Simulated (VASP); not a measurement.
# InP (F-43m) in VASP: vibrations by perturbation theory with LDA

Aim: the vibrations by perturbation theory of InP with LDA.

Program: VASP 6.6.1. These are calculated values, not measurements. Logs are shortened: lines on timing, memory, paths and dates and some standing lists are left out, and cuts for length are marked.

### 1 The cell of the first run

Symmetry: F-43m, No. 216, cubic system. Conventional cell: a = 5.287 Å, b = 5.287 Å, c = 5.287 Å, α = 90.00°, β = 90.00°, γ = 90.00°. Within 3.0 Å of In (site symmetry -43m) lie 4 P at 2.29 Å. Within 3.0 Å of P (site symmetry -43m) lie 4 In at 2.29 Å.

### 2 Vibrations by perturbation theory, LDA

INCAR

```
SYSTEM = InP
ALGO = Normal ; EDIFF = 1E-8
ENCUT = 500 ; GGA = CA
GGA_COMPAT = .FALSE. ; IBRION = 8
ISIF = 2 ; ISMEAR = 0
LASPH = .TRUE. ; LCHARG = .FALSE.
LEPSILON = .TRUE. ; LREAL = .FALSE.
LWAVE = .FALSE. ; NELM = 120
NSW = 1 ; PREC = Accurate
SIGMA = 0.01
```

KPOINTS

```
k-points
0
G
  10 10 10
  0 0 0
```

POSCAR

```
InP
1.0
    0.0000000000      2.6437205252      2.6437205252
    2.6437205252      0.0000000000      2.6437205252
    2.6437205252      2.6437205252      0.0000000000
In P
1 1
Direct
    0.0000000000      0.0000000000      0.0000000000
    0.7500000000      0.7500000000      0.7500000000
```

Potentials or basis: VASP PAW LDA potentials, release 64 (In_d, P).

Started as:

```
cat potpaw_LDA.64/In_d/POTCAR potpaw_LDA.64/P/POTCAR > POTCAR
mpirun -np 1 vasp_std > vasp.out
```

OUTCAR:

```text
SYSTEM = InP
   EDIFF = 1E-8
   ENCUT = 500
   GGA = CA
   IBRION = 8
   ISIF = 2
   ISMEAR = 0
   LASPH = .TRUE.
   LEPSILON = .TRUE.
   LREAL = .FALSE.
   NELM = 120
   NSW = 1
   PREC = Accurate

 ion  position               nearest neighbor table
   1  0.000  0.000  0.000-   2 2.29   2 2.29   2 2.29   2 2.29
   2  0.750  0.750  0.750-   1 2.29   1 2.29   1 2.29   1 2.29

  LATTYP: Found a face centered cubic cell.
 ALAT       =     5.2874410504

  Lattice vectors:

 A1 = (   0.0000000000,   2.6437205252,   2.6437205252)
 A2 = (   2.6437205252,   0.0000000000,   2.6437205252)
 A3 = (   2.6437205252,   2.6437205252,   0.0000000000)

Analysis of symmetry for initial positions (statically):
=====================================================================
 Subroutine PRICEL returns:
 Original cell was already a primitive cell.

 Routine SETGRP: Setting up the symmetry group for a
 face centered cubic supercell.

 Subroutine GETGRP returns: Found 24 space group operations
 (whereof 24 operations were pure point group operations)
 out of a pool of 48 trial point group operations.

The static configuration has the point symmetry T_d .

Analysis of symmetry for dynamics (positions and initial velocities):
=====================================================================
 Subroutine PRICEL returns:
 Original cell was already a primitive cell.

 Routine SETGRP: Setting up the symmetry group for a
 face centered cubic supercell.

 Subroutine GETGRP returns: Found 24 space group operations
 (whereof 24 operations were pure point group operations)
 out of a pool of 48 trial point group operations.

The dynamic configuration has the point symmetry T_d .

 Subroutine INISYM returns: Found 24 space group operations
 (whereof 24 operations are pure point group operations),
 and found     1 'primitive' translations

----------------------------------------------------------------------------------------

                                     Primitive cell

  volume of cell :      36.9553

  direct lattice vectors                    reciprocal lattice vectors
     0.000000000  2.643720525  2.643720525    -0.189127404  0.189127404  0.189127404
     2.643720525  0.000000000  2.643720525     0.189127404 -0.189127404  0.189127404
     2.643720525  2.643720525  0.000000000     0.189127404  0.189127404 -0.189127404

  length of vectors
     3.738785422  3.738785422  3.738785422     0.327578273  0.327578273  0.327578273

  position of ions in fractional coordinates (direct lattice)
     0.000000000  0.000000000  0.000000000
     0.750000000  0.750000000  0.750000000

  ion indices of the primitive-cell ions
   primitive index   ion index
                 1           1
                 2           2

----------------------------------------------------------------------------------------

 KPOINTS: k-points

Automatic generation of k-mesh.
 Grid dimensions read from file:
 generate k-points for:   10   10   10

 Generating k-lattice:

  Cartesian coordinates                     Fractional coordinates (reciprocal lattice)
    -0.018912740  0.018912740  0.018912740     0.100000000  0.000000000  0.000000000
     0.018912740 -0.018912740  0.018912740     0.000000000  0.100000000  0.000000000
     0.018912740  0.018912740 -0.018912740     0.000000000  0.000000000  0.100000000

  Length of vectors
     0.032757827  0.032757827  0.032757827

  Shift w.r.t. Gamma in fractional coordinates (k-lattice)
     0.000000000  0.000000000  0.000000000

 Subroutine IBZKPT returns following result:
 ===========================================

 Found     47 irreducible k-points:

 Following reciprocal coordinates:
            Coordinates               Weight
[... 488 lines left out ...]
  energy-cutoff  :      500.00
  volume of cell :       36.96
      direct lattice vectors                 reciprocal lattice vectors
     0.000000000  2.643720525  2.643720525    -0.189127404  0.189127404  0.189127404
     2.643720525  0.000000000  2.643720525     0.189127404 -0.189127404  0.189127404
     2.643720525  2.643720525  0.000000000     0.189127404  0.189127404 -0.189127404

 POSITION                                       TOTAL-FORCE (eV/Angst)
 -----------------------------------------------------------------------------------
      0.00000      0.00000      0.00000        -0.000000     -0.000000     -0.000000
      3.96558      3.96558      3.96558         0.000000      0.000000      0.000000
 -----------------------------------------------------------------------------------
    total drift:                                0.000000      0.000000      0.000000

  FREE ENERGIE OF THE ION-ELECTRON SYSTEM (eV)
  ---------------------------------------------------
  free  energy   TOTEN  =        -8.4684001246 eV

  energy  without entropy=       -8.4684001246  energy(sigma->0) =       -8.46840012

 HEAD OF MICROSCOPIC STATIC DIELECTRIC TENSOR (INDEPENDENT PARTICLE, excluding Hartree and local field effects)
 ------------------------------------------------------
          10.494648     0.000000     0.000000
          -0.000000    10.494648     0.000000
           0.000000    -0.000000    10.494648
 ------------------------------------------------------

 Free energy of the ion-electron system (eV)
  ---------------------------------------------------
  ---------------------------------------------------
  free energy    TOTEN  =        -0.94017914 eV

  energy without entropy =       -0.94017914

------------------------ aborting loop because EDIFF is reached ----------------------------------------

--------------------------------------- Ionic step        2  -------------------------------------------

------------------------ aborting loop because EDIFF is reached ----------------------------------------

--------------------------------------- Ionic step        3  -------------------------------------------

------------------------ aborting loop because EDIFF is reached ----------------------------------------

 PIEZOELECTRIC TENSOR FIELD DIRECTION 3  (e Angst)
 -----------------------------------------------------------------------------
    -0.00138  1.51544  0.00000           ( -0.00000  0.04778  0.00000)
     1.51544 -0.00138  0.00000           (  0.04778 -0.00000  0.00000)
     0.00000  0.00000 -0.00001           (  0.00000  0.00000 -0.00000)

 PIEZOELECTRIC TENSOR FIELD DIRECTION 3  (C/m^2)
 -----------------------------------------------------------------------------
    -0.00060  0.65701  0.00000
     0.65701 -0.00060  0.00000
     0.00000  0.00000 -0.00000

--------------------------------------- Ionic step        4  -------------------------------------------

------------------------ aborting loop because EDIFF is reached ----------------------------------------

[... ionic steps 5 to 6 ...]

--------------------------------------- Ionic step        7  -------------------------------------------

 Free energy of the ion-electron system (eV)
  ---------------------------------------------------
  ---------------------------------------------------
  free energy    TOTEN  =        -0.05037572 eV

  energy without entropy =       -0.05037572

------------------------ aborting loop because EDIFF is reached ----------------------------------------

 INTERNAL STRAIN TENSOR  FOR ION    2  DIRECTION 1   (eV/Angst):
 -----------------------------------------------------------------------------
    -0.01256  0.00000  0.00000
     0.00000  0.00607 25.07510
     0.00000 25.07510  0.00607

 MACROSCOPIC STATIC DIELECTRIC TENSOR (including local field effects in DFT)
 ------------------------------------------------------
           9.818188     0.000000     0.000000
           0.000000     9.818188     0.000000
          -0.000000    -0.000000     9.818188
 ------------------------------------------------------

 PIEZOELECTRIC TENSOR (including local field effects)  for field in x, y, z        (e  Angst)
          XX          YY          ZZ          XY          YZ          ZX
  --------------------------------------------------------------------------------
  x     0.00000    -0.00000    -0.00000     0.00000     1.52551     0.00000
  y     0.00000     0.00000     0.00000    -0.00000     0.00000     1.52551
  z     0.00000     0.00000     0.00000     1.52551    -0.00000     0.00000

 PIEZOELECTRIC TENSOR (including local field effects)  for field in x, y, z        (C/m^2)
          XX          YY          ZZ          XY          YZ          ZX
  --------------------------------------------------------------------------------
  x     0.00000    -0.00000    -0.00000     0.00000     0.66138     0.00000
  y     0.00000     0.00000     0.00000    -0.00000     0.00000     0.66138
  z     0.00000     0.00000     0.00000     0.66138    -0.00000     0.00000

 BORN EFFECTIVE CHARGES (including local field effects) (in |e|, cummulative output)
 ---------------------------------------------------------------------------------
 ion    1
    1     2.07212     0.00000     0.00000
    2     0.00000     2.07212     0.00000
    3     0.00000    -0.00000     2.07212
 ion    2
    1    -2.07212     0.00000     0.00000
    2     0.00000    -2.07212     0.00000
    3     0.00000     0.00000    -2.07212

 INTERNAL STRAIN TENSOR FOR ION    2 for displacements in x,y,z  (eV/Angst):
          X           Y           Z          XY          YZ          ZX
  --------------------------------------------------------------------------------
  x    -0.00000     0.00000     0.00000     0.00000    25.07510     0.00000
  y     0.00000    -0.00000     0.00000     0.00000     0.00000    25.07510
  z     0.00000     0.00000    -0.00000    25.07510     0.00000     0.00000

 SECOND DERIVATIVES (NOT SYMMETRIZED)
 ------------------------------------
               1X          1Y          1Z          2X          2Y          2Z
  1X   -16.936960    0.000000    0.000000   16.936960    0.000000    0.000000
  1Y     0.000000  -16.936960    0.000000    0.000000   16.936960    0.000000
  1Z     0.000000    0.000000  -16.936960    0.000000    0.000000   16.936960
  2X    16.966512    0.000000    0.000000  -16.966512    0.000000    0.000000
  2Y     0.000000   16.966512    0.000000    0.000000  -16.966512    0.000000
  2Z     0.000000    0.000000   16.966512    0.000000    0.000000  -16.966512

 Eigenvectors and eigenvalues of the dynamical matrix
 ----------------------------------------------------

   1 f  =   13.035542 THz    81.904723 2PiTHz  434.818862 cm-1    53.910644 meV
             X         Y         Z           dx          dy          dz
      0.000000  0.000000  0.000000     0.395489    0.236109    0.000000
      3.965581  3.965581  3.965581    -0.762119   -0.454989    0.000000
[... 21 lines left out ...]
   6 f/i=    0.004645 THz     0.029188 2PiTHz    0.154957 cm-1     0.019212 meV
             X         Y         Z           dx          dy          dz
      0.000000  0.000000  0.000000    -0.017662    0.198449    0.864955
      3.965581  3.965581  3.965581    -0.009165    0.102982    0.448854

--------------------------------------------------------------------------------------------------------

 MACROSCOPIC STATIC DIELECTRIC TENSOR IONIC CONTRIBUTION
 ------------------------------------------------------
           1.240240     0.000000     0.000000
           0.000000     1.240240    -0.000000
           0.000000    -0.000000     1.240240
 ------------------------------------------------------

 ELASTIC MODULI CONTR FROM IONIC RELAXATION (kBar)
 Direction    XX          YY          ZZ          XY          YZ          ZX
 --------------------------------------------------------------------------------
 XX          -0.0000      0.0000      0.0000      0.0000      0.0000      0.0000
 YY           0.0000     -0.0000      0.0000     -0.0000      0.0000      0.0000
 ZZ           0.0000      0.0000     -0.0000      0.0000      0.0000     -0.0000
 XY           0.0000     -0.0000      0.0000  -1592.1096      0.0000      0.0000
 YZ           0.0000      0.0000      0.0000      0.0000  -1592.1096      0.0000
 ZX           0.0000      0.0000     -0.0000      0.0000      0.0000  -1592.1096
 --------------------------------------------------------------------------------

 PIEZOELECTRIC TENSOR IONIC CONTR  for field in x, y, z        (C/m^2)
          XX          YY          ZZ          XY          YZ          ZX
  --------------------------------------------------------------------------------
  x     0.00000     0.00000     0.00000     0.00000    -1.32224     0.00000
  y     0.00000     0.00000    -0.00000     0.00000     0.00000    -1.32224
  z     0.00000    -0.00000     0.00000    -1.32224     0.00000     0.00000
```

It took 7.2 min on 1 thread of Intel Xeon 8481C, shared host; peak memory 0.33 GiB.

What came out:

```
Electronic dielectric tensor (diagonal)                 : 9.82
Born charges (mean of the diagonal)                     : In +2.07; P -2.07 e
Highest phonon frequency at Γ, LO-TO splitting left out : 435 cm⁻¹
```

Phonon frequencies in cm⁻¹ (negative: imaginary):
```tsv
q point	frequencies
(0.000, 0.000, 0.000)	0 0 0 435 435 435
```

Electronic dielectric tensor:
```
9.82 0.00 0.00
0.00 9.82 0.00
0.00 0.00 9.82
```

Born effective charge tensors (e):
atom 1, In
```
2.07 0.00 0.00
0.00 2.07 0.00
0.00 0.00 2.07
```
atom 2, P
```
-2.07  0.00  0.00
 0.00 -2.07  0.00
 0.00  0.00 -2.07
```

Caveat: the cell stands under pressure or tension, which shifts response properties; spin-orbit coupling is left out, which moves the levels of the heavy elements.
